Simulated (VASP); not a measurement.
# SnTe3 (Fm-3m) in VASP: single point with PBE

Aim: the single point of SnTe3 with PBE.

Program: VASP 6.6.1. These are calculated values, not measurements. Logs are shortened: lines on timing, memory, paths and dates and some standing lists are left out, and cuts for length are marked.

### 1 The cell of the first run

It takes space group Fm-3m (No. 225, cubic). Conventional cell: a = 7.739 Å, b = 7.739 Å, c = 7.739 Å, α = 90.00°, β = 90.00°, γ = 90.00°. Sn (site symmetry m-3m) has 14 Te at 3.35 to 3.87 Å within 4.4 Å. Within 4.4 Å of Te (site symmetry -43m) lie 4 Sn at 3.35 Å and 10 Te at 3.35 to 3.87 Å. Within 4.4 Å of Te (site symmetry m-3m) lie 8 Te at 3.35 Å and 6 Sn at 3.87 Å.

### 2 Single point, PBE

The input, INCAR:

```
SYSTEM = SnTe3
  PREC = Accurate
  ENCUT = 500
  EDIFF = 1E-6
  ISMEAR = -1
  SIGMA = 0.05
  LREAL = .False.
  LASPH = .True.
  NELM = 120
  ALGO = Normal
  ISIF = 2
  LWAVE = .False.
  LCHARG = .True.
  GGA = PE
  LELF = .True.
  LVHAR = .True.
  NBANDS = 24
  GGA_COMPAT = .False.
```

The input, KPOINTS:

```
regular mesh
0
Gamma
  5 5 5
  0 0 0
```

The input, POSCAR:

```
SnTe3
1.0
    0.0000000000      3.8694055440      3.8694055440
    3.8694055440      0.0000000000      3.8694055440
    3.8694055440      3.8694055440      0.0000000000
Sn Te
1 3
Direct
    0.0000000000      0.0000000000      0.0000000000
    0.2500000000      0.2500000000      0.2500000000
    0.7500000000      0.7500000000      0.7500000000
    0.5000000000      0.5000000000      0.5000000000
```

Potentials or basis: VASP PAW PBE potentials, release 64 (Sn_d, Te).

The run is started by

```
> cat potpaw_PBE.64/Sn_d/POTCAR potpaw_PBE.64/Te/POTCAR > POTCAR
> mpirun -np 1 vasp_std > vasp.out
```

OUTCAR:

```text
SYSTEM = SnTe3
   PREC = Accurate
   ENCUT = 500
   EDIFF = 1E-6
   ISMEAR = -1
   LREAL = .False.
   LASPH = .True.
   NELM = 120
   ISIF = 2
   GGA = PE

 ion  position               nearest neighbor table
   1  0.000  0.000  0.000-   2 3.35   3 3.35   3 3.35   3 3.35   3 3.35   2 3.35   2 3.35   2 3.35

   2  0.250  0.250  0.250-   1 3.35   4 3.35   1 3.35   1 3.35   1 3.35   4 3.35   4 3.35   4 3.35

   3  0.750  0.750  0.750-   1 3.35   4 3.35   4 3.35   4 3.35   4 3.35   1 3.35   1 3.35   1 3.35

   4  0.500  0.500  0.500-   2 3.35   3 3.35   2 3.35   2 3.35   2 3.35   3 3.35   3 3.35   3 3.35

  LATTYP: Found a face centered cubic cell.
 ALAT       =     7.7388110880

  Lattice vectors:

 A1 = (   0.0000000000,   3.8694055440,   3.8694055440)
 A2 = (   3.8694055440,   0.0000000000,   3.8694055440)
 A3 = (   3.8694055440,   3.8694055440,   0.0000000000)

Analysis of symmetry for initial positions (statically):
=====================================================================
 Subroutine PRICEL returns:
 Original cell was already a primitive cell.

 Routine SETGRP: Setting up the symmetry group for a
 face centered cubic supercell.

 Subroutine GETGRP returns: Found 48 space group operations
 (whereof 48 operations were pure point group operations)
 out of a pool of 48 trial point group operations.

The static configuration has the point symmetry O_h .

Analysis of symmetry for dynamics (positions and initial velocities):
=====================================================================
 Subroutine PRICEL returns:
 Original cell was already a primitive cell.

 Routine SETGRP: Setting up the symmetry group for a
 face centered cubic supercell.

 Subroutine GETGRP returns: Found 48 space group operations
 (whereof 48 operations were pure point group operations)
 out of a pool of 48 trial point group operations.

The dynamic configuration has the point symmetry O_h .

 Subroutine INISYM returns: Found 48 space group operations
 (whereof 48 operations are pure point group operations),
 and found     1 'primitive' translations

----------------------------------------------------------------------------------------

                                     Primitive cell

  volume of cell :     115.8678

  direct lattice vectors                    reciprocal lattice vectors
     0.000000000  3.869405544  3.869405544    -0.129218815  0.129218815  0.129218815
     3.869405544  0.000000000  3.869405544     0.129218815 -0.129218815  0.129218815
     3.869405544  3.869405544  0.000000000     0.129218815  0.129218815 -0.129218815

  length of vectors
     5.472165799  5.472165799  5.472165799     0.223813553  0.223813553  0.223813553

  position of ions in fractional coordinates (direct lattice)
     0.000000000  0.000000000  0.000000000
     0.250000000  0.250000000  0.250000000
     0.750000000  0.750000000  0.750000000
     0.500000000  0.500000000  0.500000000

  ion indices of the primitive-cell ions
   primitive index   ion index
                 1           1
                 2           2
                 3           3
                 4           4

----------------------------------------------------------------------------------------

 KPOINTS: regular mesh

Automatic generation of k-mesh.
 Grid dimensions read from file:
 generate k-points for:    5    5    5

 Generating k-lattice:

  Cartesian coordinates                     Fractional coordinates (reciprocal lattice)
    -0.025843763  0.025843763  0.025843763     0.200000000  0.000000000  0.000000000
     0.025843763 -0.025843763  0.025843763     0.000000000  0.200000000  0.000000000
     0.025843763  0.025843763 -0.025843763     0.000000000  0.000000000  0.200000000

  Length of vectors
     0.044762711  0.044762711  0.044762711

  Shift w.r.t. Gamma in fractional coordinates (k-lattice)
     0.000000000  0.000000000  0.000000000

 Subroutine IBZKPT returns following result:
 ===========================================

 Found     10 irreducible k-points:

 Following reciprocal coordinates:
            Coordinates               Weight
  0.000000  0.000000  0.000000      1.000000
  0.200000  0.000000  0.000000      8.000000
  0.400000  0.000000  0.000000      8.000000
  0.200000  0.200000  0.000000      6.000000
  0.400000  0.200000  0.000000     24.000000
 -0.400000  0.200000  0.000000     24.000000
 -0.200000  0.200000  0.000000     12.000000
  0.400000  0.400000  0.000000      6.000000
 -0.400000  0.400000  0.000000     12.000000
 -0.400000  0.400000  0.200000     24.000000
   k-points           NKPTS =     10   k-points in BZ     NKDIM =     10   number of bands    NBANDS=     24
   number of dos      NEDOS =    301   number of ions     NIONS =      4
   total plane-waves  NPLWV =  64000
   dimension x,y,z NGX =    40 NGY =   40 NGZ =   40
   dimension x,y,z NGXF=    80 NGYF=   80 NGZF=   80
   ions per type =               1   3
   NGX,Y,Z   is equivalent  to a cutoff of  12.15, 12.15, 12.15 a.u.
   NGXF,Y,Z  is equivalent  to a cutoff of  24.30, 24.30, 24.30 a.u.
 SYSTEM =  SnTe3
   PREC   = accura    normal or accurate (medium, high low for compatibility)
   ISTART =      0    job   : 0-new  1-cont  2-samecut
   ICHARG =      2    charge: 1-file 2-atom 10-const
   ISPIN  =      1    spin polarized calculation?
   LNONCOLLINEAR =      F non collinear calculations
   LSORBIT =      F    spin-orbit coupling
   LASPH  =      T    aspherical Exc in radial PAW
   ENCUT  =  500.0 eV  36.75 Ry    6.06 a.u.   9.98  9.98  9.98*2*pi/ulx,y,z
   NELM   =    120;   NELMIN=  2; NELMDL= -5     # of ELM steps
   EDIFF  = 0.1E-05   stopping-criterion for ELM
   LREAL  =      F    real-space projection
   EDIFFG = 0.1E-04   stopping-criterion for IOM
   NSW    =      0    number of steps for IOM
   IBRION =     -1    ionic relax: 0-MD 1-quasi-New 2-CG
   NFREE  =      0    steps in history (QN), initial steepest desc. (CG)
   ISIF   =      2    stress and relaxation
   ISYM   =      2    0-nonsym 1-usesym 2-fastsym
   POTIM  = 0.5000    time-step for ionic-motion
   TEBEG  =    0.0;   TEEND  =   0.0 temperature during run
   PSTRESS=    0.0 pullay stress
   NELECT =      32.0000    total number of electrons
   NUPDOWN=      -1.0000    fix difference up-down
   EMIN   =  10.00;   EMAX   =-10.00  energy-range for DOS
   EFERMI =   0.00;   METHOD = LEGACY
   ISMEAR =    -1;   SIGMA  =   0.05  broadening in eV -4-tet -1-fermi 0-gaus
   EFERMI_NEDOS =   21; number of points for ismear=-14 and -15
   IALGO  =     38    algorithm
   IMIX   =      4    mixing-type and parameters
     AMIX     =   0.40;   BMIX     =  1.00
     AMIX_MAG =   1.60;   BMIX_MAG =  1.00
  volume/ion in A,a.u.               =      28.97       195.48
  Fermi-wavevector in a.u.,A,eV,Ry     =   1.066115  2.014665 15.464388  1.136600
  Thomas-Fermi vector in A             =   2.201688
   LORBIT       =      0    0 simple, 1 ext, 2 COOP (PROOUT), +10 PAW based schemes
   GGA     = PE    functional components
   LHFCALC =     F    Hartree Fock is set to
   AEXX    =    0.0000 exact exchange contribution
   IVDW    =     0    specifies the selected vdW correction
   LEPSILON=     F    determine dielectric tensor
   LRPA    =     F    only Hartree local field effects (RPA)
 non-spin polarized calculation
  energy-cutoff  :      500.00
  volume of cell :      115.87
 maximum number of plane-waves:      2947
   NGX = 19   NGY = 19   NGZ = 19

 number of electron      31.9999999 magnetization

 Free energy of the ion-electron system (eV)
  ---------------------------------------------------
  ext. energy  EPLUGINS =         0.00000000
  ---------------------------------------------------
  free energy    TOTEN  =       -12.54377987 eV

  energy without entropy =      -12.49952284  energy(sigma->0) =      -12.52165135

 E-fermi :   7.4465     XC(G=0): -10.0022

 val. band max:        7.4258940933   @ k =  -0.4000   0.4000   0.0000
 cond. band min:       7.4576381042   @ k =  -0.4000   0.4000   0.0000
 fundamental gap:      0.0317440108
 Fermi energy:         7.4464879281

 k-point     1 :       0.0000    0.0000    0.0000
  band No.  band energies     occupation
      1     -14.0276      2.00000
      2     -14.0276      2.00000
      3     -14.0276      2.00000
      4     -14.0248      2.00000
      5     -14.0248      2.00000
      6      -5.7703      2.00000
[... 16 lines left out ...]
     23      11.6860      0.00000
     24      17.7939      0.00000

 k-point     2 :       0.2000    0.0000    0.0000
  band No.  band energies     occupation
      1     -14.0279      2.00000
      2     -14.0273      2.00000
      3     -14.0273      2.00000
      4     -14.0248      2.00000
      5     -14.0248      2.00000
      6      -5.5236      2.00000
[... 16 lines left out ...]
     23      11.8138      0.00000
     24      16.7272      0.00000

 k-point     3 :       0.4000    0.0000    0.0000
  band No.  band energies     occupation
      1     -14.0285      2.00000
      2     -14.0270      2.00000
      3     -14.0270      2.00000
      4     -14.0248      2.00000
      5     -14.0248      2.00000
      6      -4.8624      2.00000
[... 16 lines left out ...]
     23      14.0234      0.00000
     24      15.0046      0.00000
[... 136 lines left out ...]
 k-point     9 :      -0.4000    0.4000    0.0000
  band No.  band energies     occupation
      1     -14.0291      2.00000
      2     -14.0266      2.00000
      3     -14.0262      2.00000
      4     -14.0255      2.00000
      5     -14.0246      2.00000
      6      -3.9136      2.00000
[... 16 lines left out ...]
     23      13.6488      0.00000
     24      14.1171      0.00000

 k-point    10 :      -0.4000    0.4000    0.2000
  band No.  band energies     occupation
      1     -14.0284      2.00000
      2     -14.0274      2.00000
      3     -14.0262      2.00000
      4     -14.0253      2.00000
      5     -14.0247      2.00000
      6      -4.2945      2.00000
[... 16 lines left out ...]
     23      14.1104      0.00000
     24      14.4963      0.00000

------------------------ aborting loop because EDIFF is reached ----------------------------------------

  FORCE on cell =-STRESS in cart. coord.  units (eV):
  Direction    XX          YY          ZZ          XY          YZ          ZX
  --------------------------------------------------------------------------------------
  -------------------------------------------------------------------------------------
  Total       -0.0250126     -0.0250126     -0.0250126      0.0000000     -0.0000000      0.0000000
  in kB       -0.3458650     -0.3458650     -0.3458650      0.0000000     -0.0000000      0.0000000
  external PRESSURE =      -0.3458650 kB  Pullay stress =       0.0000000 kB

 VOLUME and BASIS-vectors are now :
 -----------------------------------------------------------------------------
  energy-cutoff  :      500.00
  volume of cell :      115.87
      direct lattice vectors                 reciprocal lattice vectors
     0.000000000  3.869405544  3.869405544    -0.129218815  0.129218815  0.129218815
     3.869405544  0.000000000  3.869405544     0.129218815 -0.129218815  0.129218815
     3.869405544  3.869405544  0.000000000     0.129218815  0.129218815 -0.129218815

 POSITION                                       TOTAL-FORCE (eV/Angst)
 -----------------------------------------------------------------------------------
      0.00000      0.00000      0.00000        -0.000000     -0.000000      0.000000
      1.93470      1.93470      1.93470         0.000000     -0.000000      0.000000
      5.80411      5.80411      5.80411         0.000000      0.000000     -0.000000
      3.86941      3.86941      3.86941        -0.000000      0.000000      0.000000
 -----------------------------------------------------------------------------------
    total drift:                               -0.000000      0.000000      0.000000

  FREE ENERGIE OF THE ION-ELECTRON SYSTEM (eV)
  ---------------------------------------------------
  free  energy   TOTEN  =       -12.5437798715 eV

  energy  without entropy=      -12.4995228382  energy(sigma->0) =      -12.52165135
```

It took 33 s on 1 thread of Intel Xeon 8481C, shared host; peak memory 0.24 GiB.

What came out:

```
Free energy : -12.5438 eV
Pressure    : 0.0 GPa
```

Caveat: this odd mesh misses L, so gap, dielectric constants and Born charges aren't listed; spin-orbit coupling is left out, which moves the levels of the heavy elements.
